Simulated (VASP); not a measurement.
# InGa2N3 (Cmc2_1) in VASP: notebook, part 3 of 3

VASP 6.6.1. Earlier steps stand in the parts before.

## (4) Single point, PBE

The input, INCAR:

```
  PREC = Accurate
  ENCUT = 520
  EDIFF = 1E-7
  ISMEAR = 0
  SIGMA = 0.02
  LREAL = F
  LASPH = T
  NELM = 80
  ALGO = Normal
  ISIF = 2
  LWAVE = F
  LCHARG = T
  GGA = PE
  LELF = T
  LVHAR = T
  NBANDS = 66
```

The input, KPOINTS:

```
Automatic mesh
0
Gamma
  6 6 6
```

The input, POSCAR:

```
InGa2N3
1.0
    5.0104830947     -2.8901996251      0.0000000000
    5.0104830947      2.8901996251      0.0000000000
    0.0000000000      0.0000000000      5.3980600011
In Ga N
2 4 6
Direct
    0.3253743399      0.6746256601      0.9897954405
    0.6746256601      0.3253743399      0.4897954405
    0.0070223916      0.3338071181      0.9925887730
    0.6661928819      0.9929776084      0.9925887730
    0.9929776084      0.6661928819      0.4925887730
    0.3338071181      0.0070223916      0.4925887730
    0.0264035205      0.3337100344      0.3590241571
    0.6662899656      0.9735964795      0.3590241571
    0.9735964795      0.6662899656      0.8590241571
    0.3337100344      0.0264035205      0.8590241571
    0.3077705035      0.6922294965      0.3949796994
    0.6922294965      0.3077705035      0.8949796994
```

Potentials or basis: VASP PAW PBE potentials, release 64 (In_d, Ga_d, N).

Command:

```console
> cat potpaw_PBE.64/In_d/POTCAR potpaw_PBE.64/Ga_d/POTCAR potpaw_PBE.64/N/POTCAR > POTCAR
> mpirun -np 1 vasp_std > vasp.out
```

OUTCAR:

```text
PREC = Accurate
   ENCUT = 520
   EDIFF = 1E-7
   ISMEAR = 0
   LREAL = F
   LASPH = T
   NELM = 80
   ISIF = 2
   GGA = PE

 ion  position               nearest neighbor table
   1  0.325  0.675  0.990-   9 2.18  10 2.18  12 2.18  11 2.19   3 3.30   4 3.30   4 3.30   3 3.30
                             6 3.32   5 3.32   6 3.34   5 3.34   2 3.37   2 3.37   4 3.41   3 3.41
   2  0.675  0.325  0.490-   7 2.18   8 2.18  11 2.18  12 2.19   6 3.30   5 3.30   6 3.30   5 3.30
                             4 3.32   3 3.32   4 3.34   3 3.34   1 3.37   1 3.37   6 3.41   5 3.41
   3  0.007  0.334  0.993-   9 1.97  10 1.97  12 1.97   7 1.98   1 3.30   1 3.30   2 3.32   2 3.34
                             1 3.41
   4  0.666  0.993  0.993-  10 1.97   9 1.97  12 1.97   8 1.98   1 3.30   1 3.30   2 3.32   2 3.34
                             1 3.41
   5  0.993  0.666  0.493-   7 1.97   8 1.97  11 1.97   9 1.98   2 3.30   2 3.30   1 3.32   1 3.34
                             2 3.41
   6  0.334  0.007  0.493-   8 1.97   7 1.97  11 1.97  10 1.98   2 3.30   2 3.30   1 3.32   1 3.34
                             2 3.41
   7  0.026  0.334  0.359-   5 1.97   6 1.97   3 1.98   2 2.18
   8  0.666  0.974  0.359-   6 1.97   5 1.97   4 1.98   2 2.18
   9  0.974  0.666  0.859-   3 1.97   4 1.97   5 1.98   1 2.18
  10  0.334  0.026  0.859-   4 1.97   3 1.97   6 1.98   1 2.18
  11  0.308  0.692  0.395-   5 1.97   6 1.97   2 2.18   1 2.19
  12  0.692  0.308  0.895-   3 1.97   4 1.97   1 2.18   2 2.19

  LATTYP: Found a base centered orthorhombic cell.
 ALAT       =     5.7803992502
 B/A-ratio  =     1.7336114264
 C/A-ratio  =     0.9338559099

  Lattice vectors:

 A1 = (  -5.0104830947,  -2.8901996251,   0.0000000000)
 A2 = (   5.0104830947,  -2.8901996251,   0.0000000000)
 A3 = (   0.0000000000,   0.0000000000,   5.3980600011)

Analysis of symmetry for initial positions (statically):
=====================================================================
 Subroutine PRICEL returns:
 Original cell was already a primitive cell.

 Routine SETGRP: Setting up the symmetry group for a
 base centered orthorhombic supercell.

 Subroutine GETGRP returns: Found  4 space group operations
 (whereof  2 operations were pure point group operations)
 out of a pool of  8 trial point group operations.

The static configuration has the point symmetry C_1h.
 The point group associated with its full space group is C_2v.

Analysis of symmetry for dynamics (positions and initial velocities):
=====================================================================
 Subroutine PRICEL returns:
 Original cell was already a primitive cell.

 Routine SETGRP: Setting up the symmetry group for a
 base centered orthorhombic supercell.

 Subroutine GETGRP returns: Found  4 space group operations
 (whereof  2 operations were pure point group operations)
 out of a pool of  8 trial point group operations.

The dynamic configuration has the point symmetry C_1h.
 The point group associated with its full space group is C_2v.

 Subroutine INISYM returns: Found  4 space group operations
 (whereof  2 operations are pure point group operations),
 and found     1 'primitive' translations

[... 98 lines left out ...]
   total plane-waves  NPLWV =  92160
   dimension x,y,z NGX =    48 NGY =   48 NGZ =   40
   dimension x,y,z NGXF=    96 NGYF=   96 NGZF=   80
   ions per type =               2   4   6
   NGX,Y,Z   is equivalent  to a cutoff of  13.80, 13.80, 12.32 a.u.
   NGXF,Y,Z  is equivalent  to a cutoff of  27.59, 27.59, 24.64 a.u.
 SYSTEM =  unknown system
   PREC   = accura    normal or accurate (medium, high low for compatibility)
   ISTART =      0    job   : 0-new  1-cont  2-samecut
   ICHARG =      2    charge: 1-file 2-atom 10-const
   ISPIN  =      1    spin polarized calculation?
   LNONCOLLINEAR =      F non collinear calculations
   LSORBIT =      F    spin-orbit coupling
   LASPH  =      T    aspherical Exc in radial PAW
   ENCUT  =  520.0 eV  38.22 Ry    6.18 a.u.  10.75 10.75 10.04*2*pi/ulx,y,z
   NELM   =     80;   NELMIN=  2; NELMDL= -5     # of ELM steps
   EDIFF  = 0.1E-06   stopping-criterion for ELM
   LREAL  =      F    real-space projection
   EDIFFG = 0.1E-05   stopping-criterion for IOM
   NSW    =      0    number of steps for IOM
   IBRION =     -1    ionic relax: 0-MD 1-quasi-New 2-CG
   NFREE  =      0    steps in history (QN), initial steepest desc. (CG)
   ISIF   =      2    stress and relaxation
   ISYM   =      2    0-nonsym 1-usesym 2-fastsym
   POTIM  = 0.5000    time-step for ionic-motion
   TEBEG  =    0.0;   TEEND  =   0.0 temperature during run
   PSTRESS=    0.0 pullay stress
   NELECT =     108.0000    total number of electrons
   NUPDOWN=      -1.0000    fix difference up-down
   EMIN   =  10.00;   EMAX   =-10.00  energy-range for DOS
   EFERMI =   0.00;   METHOD = LEGACY
   ISMEAR =     0;   SIGMA  =   0.02  broadening in eV -4-tet -1-fermi 0-gaus
   EFERMI_NEDOS =   21; number of points for ismear=-14 and -15
   IALGO  =     38    algorithm
   IMIX   =      4    mixing-type and parameters
     AMIX     =   0.40;   BMIX     =  1.00
     AMIX_MAG =   1.60;   BMIX_MAG =  1.00
  volume/ion in A,a.u.               =      13.03        87.92
  Fermi-wavevector in a.u.,A,eV,Ry     =   1.447186  2.734785 28.495327  2.094347
  Thomas-Fermi vector in A             =   2.565170
   LORBIT       =      0    0 simple, 1 ext, 2 COOP (PROOUT), +10 PAW based schemes
   GGA     = PE    functional components
   LHFCALC =     F    Hartree Fock is set to
   AEXX    =    0.0000 exact exchange contribution
   IVDW    =     0    specifies the selected vdW correction
   LEPSILON=     F    determine dielectric tensor
   LRPA    =     F    only Hartree local field effects (RPA)
 non-spin polarized calculation
 Gauss-broadening in eV      SIGMA  =   0.02
  energy-cutoff  :      520.00
  volume of cell :      156.34
 maximum number of plane-waves:      4244
 NGX is ok and might be reduce to    48

 number of electron     107.9999971 magnetization

 Free energy of the ion-electron system (eV)
  ---------------------------------------------------
  ext. energy  EPLUGINS =         0.00000000
  ---------------------------------------------------
  free energy    TOTEN  =       -69.90966229 eV

  energy without entropy =      -69.90966229  energy(sigma->0) =      -69.90966229

 E-fermi :   5.6764     XC(G=0): -11.2022

 val. band max:        5.5503062772   @ k =   0.0000   0.0000   0.0000
 cond. band min:       6.4257759934   @ k =   0.0000   0.0000   0.0000
 fundamental gap:      0.8754697162
 Fermi energy:         5.6764238175

 k-point     1 :       0.0000    0.0000    0.0000
  band No.  band energies     occupation
      1      -9.7229      2.00000
      2      -9.3030      2.00000
      3      -9.1837      2.00000
      4      -9.1781      2.00000
      5      -9.1475      2.00000
      6      -9.1313      2.00000
[... 1645 lines left out ...]
     65      13.0280      0.00000
     66      13.5542      0.00000

 [... further k-points ...]

------------------------ aborting loop because EDIFF is reached ----------------------------------------

  FORCE on cell =-STRESS in cart. coord.  units (eV):
  Direction    XX          YY          ZZ          XY          YZ          ZX
  --------------------------------------------------------------------------------------
  -------------------------------------------------------------------------------------
  Total        0.1315777      0.1404717      0.1714379      0.0000000      0.0000000      0.0000000
  in kB        1.3483969      1.4395416      1.7568805      0.0000000      0.0000000      0.0000000
  external PRESSURE =       1.5149397 kB  Pullay stress =       0.0000000 kB

 VOLUME and BASIS-vectors are now :
 -----------------------------------------------------------------------------
  energy-cutoff  :      520.00
  volume of cell :      156.34
      direct lattice vectors                 reciprocal lattice vectors
     5.010483095 -2.890199625  0.000000000     0.099790777 -0.172998431  0.000000000
     5.010483095  2.890199625  0.000000000     0.099790777  0.172998431  0.000000000
     0.000000000  0.000000000  5.398060001     0.000000000  0.000000000  0.185251739

 POSITION                                       TOTAL-FORCE (eV/Angst)
 -----------------------------------------------------------------------------------
      5.01048      1.00941      5.34298         0.000000     -0.000056      0.000312
      5.01048     -1.00941      2.64395         0.000000      0.000056      0.000312
      1.70772      0.94447      5.35805        -0.000453      0.000275     -0.001579
      8.31325      0.94447      5.35805         0.000453      0.000275     -0.001579
      8.31325     -0.94447      2.65902         0.000453     -0.000275     -0.001579
      1.70772     -0.94447      2.65902        -0.000453     -0.000275     -0.001579
      1.80434      0.88818      1.93803         0.005580     -0.002939     -0.001889
      8.21662      0.88818      1.93803        -0.005580     -0.002939     -0.001889
      8.21662     -0.88818      4.63706        -0.005580      0.002939     -0.001889
      1.80434     -0.88818      4.63706         0.005580      0.002939     -0.001889
      5.01048      1.11116      2.13212         0.000000      0.007172      0.006625
      5.01048     -1.11116      4.83115         0.000000     -0.007172      0.006625
 -----------------------------------------------------------------------------------
    total drift:                                0.000001      0.000000     -0.003160

  FREE ENERGIE OF THE ION-ELECTRON SYSTEM (eV)
  ---------------------------------------------------
  free  energy   TOTEN  =       -69.9096622921 eV

  energy  without entropy=      -69.9096622921  energy(sigma->0) =      -69.90966229
```

Wall time 16 min (1 thread of Intel Xeon 8481C, shared host); peak memory 0.57 GiB.

Results:

```
Free energy            : -69.9097 eV
Pressure               : 0.2 GPa
Largest force          : 0.010 eV/Å
Band gap on the k mesh : 0.88 eV
```

Forces in eV/Å, atoms in the order of the input:
```
In   0.000  0.000  0.000
In   0.000  0.000  0.000
Ga   0.000  0.000 -0.002
Ga   0.000  0.000 -0.002
Ga   0.000  0.000 -0.002
Ga   0.000  0.000 -0.002
N    0.006 -0.003 -0.002
N   -0.006 -0.003 -0.002
N   -0.006  0.003 -0.002
N    0.006  0.003 -0.002
N    0.000  0.007  0.007
N    0.000 -0.007  0.007
```

Caveat: spin-orbit coupling is left out, which moves the levels of the heavy elements.

## (5) Single point, PBE (biaxial strain in the a-b plane: +2.0 %, then relaxed in part)

The input, INCAR:

```
ALGO = Normal ; EDIFF = 1E-6
ENCUT = 600 ; GGA = PE
GGA_COMPAT = F ; ISIF = 2
ISMEAR = 0 ; LASPH = T
LCHARG = T ; LELF = T
LREAL = F ; LVHAR = T
LWAVE = F ; NBANDS = 66
NELM = 120 ; PREC = Accurate
SIGMA = 0.02
```

The input, KPOINTS:

```
k-points
0
Gamma
  6 6 6
```

The input, POSCAR:

```
InGa2N3
1.0
    5.1106927566     -2.9480036176      0.0000000000
    5.1106927566      2.9480036176      0.0000000000
    0.0000000000      0.0000000000      5.3375144102
In Ga N
2 4 6
Direct
    0.3255610640      0.6744389360      0.9853164914
    0.6744389360      0.3255610640      0.4853164914
    0.0071994211      0.3336647047      0.9908303582
    0.6663352953      0.9928005789      0.9908303582
    0.9928005789      0.6663352953      0.4908303582
    0.3336647047      0.0071994211      0.4908303582
    0.0263198036      0.3338343948      0.3618764278
    0.6661656052      0.9736801964      0.3618764278
    0.9736801964      0.6661656052      0.8618764278
    0.3338343948      0.0263198036      0.8618764278
    0.3075475618      0.6924524382      0.3972709367
    0.6924524382      0.3075475618      0.8972709367
```

Command:

```console
> cat potpaw_PBE.64/In_d/POTCAR potpaw_PBE.64/Ga_d/POTCAR potpaw_PBE.64/N/POTCAR > POTCAR
> mpirun -np 1 vasp_std > vasp.out
```

Wall time 21 min (1 thread of Intel Xeon (Emerald Rapids), shared host); peak memory 0.69 GiB.

It converged, with:

| Quantity | Value |
| --- | --- |
| Free energy | -69.7995 eV |
| Pressure | -4.1 GPa |
| Largest force | 0.011 eV/Å |
| Band gap on the k mesh | 0.70 eV |

Forces on the atoms (eV/Å):
```
In   0.000  0.000 -0.005
In   0.000  0.000 -0.005
Ga   0.001  0.000  0.001
Ga  -0.001  0.000  0.001
Ga  -0.001  0.000  0.001
Ga   0.001  0.000  0.001
N    0.006 -0.003 -0.003
N   -0.006 -0.003 -0.003
N   -0.006  0.003 -0.003
N    0.006  0.003 -0.003
N    0.000  0.004  0.010
N    0.000 -0.004  0.010
```

Stress tensor (GPa, compression positive):
```
-6.24  0.00  0.00
 0.00 -6.23  0.00
 0.00  0.00  0.03
```

Levels at points of the mesh, in eV from the valence-band top:
| k point | band 50 | band 51 | band 52 | band 53 | band 54 | band 55 | band 56 | band 57 | band 58 | band 59 |
| --- | --- | --- | --- | --- | --- | --- | --- | --- | --- | --- |
| (0.00, 0.00, 0.00) | -1.04 | -1.01 | -0.09 | -0.09 | 0.00 | 0.70 | 2.96 | 5.34 | 5.35 | 5.86 |
| (0.50, 0.00, 0.00) | -1.03 | -0.90 | -0.80 | -0.78 | -0.75 | 3.43 | 3.70 | 4.58 | 4.82 | 5.43 |
| (0.50, 0.50, 0.00) | -1.10 | -0.98 | -0.79 | -0.70 | -0.69 | 3.31 | 4.03 | 4.09 | 4.80 | 5.59 |
| (0.00, 0.00, 0.50) | -0.85 | -0.58 | -0.58 | -0.56 | -0.56 | 3.05 | 3.05 | 5.67 | 5.67 | 5.86 |
| (0.50, 0.00, 0.50) | -1.65 | -1.41 | -1.41 | -1.01 | -1.01 | 3.79 | 3.79 | 4.66 | 4.66 | 4.92 |
| (0.50, 0.50, 0.50) | -1.58 | -1.41 | -1.41 | -1.08 | -1.08 | 3.93 | 3.93 | 4.50 | 4.50 | 4.96 |

Caveat: the cell differs from its parent crystal (biaxial strain in the a-b plane: +2.0 %, then relaxed in part); the stress differs along the axes, from -6 to 0 GPa; semilocal functionals underestimate gaps, and a narrow one can read as zero; spin-orbit coupling is left out, which moves the levels of the heavy elements.

## (6) Overview

```csv
cell,k mesh,cutoff (eV),smearing,gap on the mesh (eV),pressure (GPa),largest force (eV/Å)
"a = 7.909, b = 7.909, c = 10.021 Å, angles 90.0, 90.0, 93.9°, 48 atoms, atomic positions A","2 × 2 × 2, shifted",520,gaussian 0.01 eV,2.45,0.1,0.01
"a = 5.726, b = 5.726, c = 5.343 Å, angles 90.0, 90.0, 60.0°, 12 atoms, atomic positions B",6 × 6 × 6,520,gaussian 0.02 eV,1.03,5.2,0.02
"a = 5.784, b = 5.784, c = 5.398 Å, angles 90.0, 90.0, 60.0°, 12 atoms, atomic positions C",6 × 6 × 6,520,gaussian 0.02 eV,0.88,0.2,0.01
"a = 5.900, b = 5.900, c = 5.338 Å, angles 90.0, 90.0, 60.0°, 12 atoms, atomic positions D",6 × 6 × 6,600,gaussian 0.02 eV,0.70,-4.1,0.01
```

Alike in all rows: task single point; level PBE; potentials or basis VASP PAW PBE potentials, release 64 (In_d, Ga_d, N); no spin polarisation.

Caveats: spin-orbit coupling is left out, which moves the levels of the heavy elements; a shifted mesh leaves out Γ, where band edges can lie (at least some runs); the cell stands under pressure (at least some runs); the stress differs along the axes, from -6 to 0 GPa (at least some runs); semilocal functionals underestimate gaps, and a narrow one can read as zero (at least some runs).

Absolute energies hang on the potentials; compare differences alone.
